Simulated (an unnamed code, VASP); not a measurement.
One calculation of AlGa3N4, two programs

```xyz
8
Lattice="4.3382 0.1549 0.1549 0.1549 4.3382 0.1549 0.1549 0.1549 4.3382" Properties=species:S:1:pos:R:3 pbc="T T T"
Al    0.0000    0.0000    0.0000
Ga    2.2466    2.2466    0.1549
Ga    2.2466    0.1549    2.2466
Ga    0.1549    2.2466    2.2466
N     3.4295    3.4295    1.2976
N     3.4295    1.2976    3.4295
N     1.2976    3.4295    3.4295
N     1.1397    1.1397    1.1397
```

Change from the starting cell: equal engineering shear yz, xz and xy +0.0700, equal normal strain along x, y and z -0.0200.

Alike in both runs: task single point; functional LDA; k mesh 6 × 6 × 6; occupations gaussian, width 0.05 eV; no spin polarisation.

```csv
,VASP,unnamed code
version,VASP 6.6.1,unnamed code
potentials or method,"VASP PAW LDA potentials, release 64 (Al, Ga_d, N_h)","scalar-relativistic, plane waves, PAW"
plane-wave cutoff (eV),1330,520
valence electrons in the cell,62,62
```

```tsv
	VASP	unnamed code	unnamed code less VASP
gap on the k mesh at the Fermi level (eV)	2.43	2.43	-0.003
least direct gap on the mesh (eV)	2.43	2.43	-0.003
pressure (GPa)	19.8	18.6	-1.24
traceless stress, the component that is largest in VASP (GPa)	-16.68	-16.46	+0.215
rms of the force components (eV/Å)	0.666	0.639	-0.0269
```

The unnamed code warns that its potentials were made for another functional, while VASP's fit it. LDA's correlation is that of Perdew and Zunger in VASP and of Perdew and Wang (1992) in the unnamed code. Atom by atom the forces differ by 0.029 eV/Å (rms over components).

Run times:

|  | VASP | unnamed code |
| --- | --- | --- |
| wall time | not given | 8.8 s |
| run on | 1 core | 2 threads |
| processor | AMD EPYC 9R45 (Zen 5) | Arm Neoverse V2 |
| launch command | `mpirun -np 1 vasp_std > vasp.out` | `dft run input.yaml --threads 2 --pin off --max-ram 4096MiB --backend cpu --events-out ev --progress --plain --runs-dir out` |

Each run was timed once on a host shared with other jobs, which can slow it. A run may also have computed things that aren't shown. The unnamed code was a development build.
